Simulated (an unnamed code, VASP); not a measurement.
Two plane-wave programs on SnO2

File INCAR:

```
PREC = Accurate
ENCUT = 520
EDIFF = 1E-7
ISMEAR = 0
SIGMA = 0.02
LREAL = False
LASPH = True
NELM = 100
ALGO = Normal
ISIF = 2
LWAVE = False
LCHARG = False
NBANDS = 64
```

File KPOINTS:

```
Automatic mesh
0
Gamma
  6 6 6
```

Contents of POSCAR:

```
SnO2
1.0
    4.7550548133      0.0000000000      0.0000000000
    0.0000000000      5.7062016374      0.0000000000
    0.0000000000      0.0000000000      5.1002429385
Sn O
4 8
Direct
    0.5000000000      0.6711502861      0.7500000000
    0.0000000000      0.8288497139      0.2500000000
    0.5000000000      0.3288497139      0.2500000000
    0.0000000000      0.1711502861      0.7500000000
    0.7310868667      0.6027150055      0.0779273983
    0.2310868667      0.8972849945      0.9220726017
    0.7689131333      0.8972849945      0.5779273983
    0.2689131333      0.6027150055      0.4220726017
    0.7310868667      0.3972849945      0.5779273983
    0.2310868667      0.1027150055      0.4220726017
    0.7689131333      0.1027150055      0.0779273983
    0.2689131333      0.3972849945      0.9220726017
```

Input for the unnamed code:

```yaml
crystal:
  lattice:
    - [4.7550548133, 0.0, 0.0]
    - [0.0, 5.7062016374, 0.0]
    - [0.0, 0.0, 5.1002429385]
  atoms:
    - { symbol: Sn, position: [0.5, 0.6711502861, 0.75] }
    - { symbol: Sn, position: [0.0, 0.8288497139, 0.25] }
    - { symbol: Sn, position: [0.5, 0.3288497139, 0.25] }
    - { symbol: Sn, position: [0.0, 0.1711502861, 0.75] }
    - { symbol: O, position: [0.7310868667, 0.6027150055, 0.0779273983] }
    - { symbol: O, position: [0.2310868667, 0.8972849945, 0.9220726017] }
    - { symbol: O, position: [0.7689131333, 0.8972849945, 0.5779273983] }
    - { symbol: O, position: [0.2689131333, 0.6027150055, 0.4220726017] }
    - { symbol: O, position: [0.7310868667, 0.3972849945, 0.5779273983] }
    - { symbol: O, position: [0.2310868667, 0.1027150055, 0.4220726017] }
    - { symbol: O, position: [0.7689131333, 0.1027150055, 0.0779273983] }
    - { symbol: O, position: [0.2689131333, 0.3972849945, 0.9220726017] }
basis:
  ecutwfc: 420
kpoints:
  mp_grid: { grid: [6, 6, 6] }
  band_path: { path: [VBM, CBM], npoints: 2 }
hamiltonian:
  xc: lda
scf:
  occupations: { method: gaussian, width: 0.02 }
output:
  forces: true
  stress: true
  eigenvalues: true
checkpoint:
  read: start.run
  write: ck
  compress: false
  write_wavefunctions: false
  write_every: 100000
```

Alike in both runs: task single point; functional LDA; k mesh 6 × 6 × 6; occupations gaussian, width 0.02 eV; no spin polarisation.

```csv
,VASP,unnamed code
version,VASP 6.6.1,unnamed code
potentials or method,"VASP PAW LDA potentials, release 64 (Sn_d, O)","scalar-relativistic, plane waves, PAW"
plane-wave cutoff (eV),520,420
valence electrons in the cell,104,104
```

VASP gave:

- gap on the k mesh at the Fermi level (eV): 1.59
- least direct gap on the mesh (eV): 1.59
- pressure (GPa): 2.6
- traceless stress, the component that is largest in VASP (GPa): 3.19
- rms of the force components (eV/Å): 0.012

Problem. Which values does the unnamed code return?

Solution. gap on the k mesh at the Fermi level (eV): 1.56; least direct gap on the mesh (eV): 1.56; pressure (GPa): 1.5; traceless stress, the component that is largest in VASP (GPa): 3.06; rms of the force components (eV/Å): 0.000.

LDA's correlation is that of Perdew and Zunger in VASP and of Perdew and Wang (1992) in the unnamed code. Atom by atom the forces differ by 0.012 eV/Å (rms over components).

How long it took:

|  | unnamed code | VASP |
| --- | --- | --- |
| wall time | 44 s | not given |
| run on | 2 threads | 1 core |
| processor | Arm Neoverse V2 | AMD EPYC 9R45 (Zen 5) |
| launch command | `dft run input.yaml --threads 2 --pin off --max-ram 5120MiB --backend cpu --events-out ev --progress --plain --runs-dir out` | `mpirun -np 1 vasp_std > vasp.out` |

Each time is that of a single run on a shared host, so it is rough. A time includes anything else that the run computed. The unnamed code was a development build. These times show the scale of the cost.
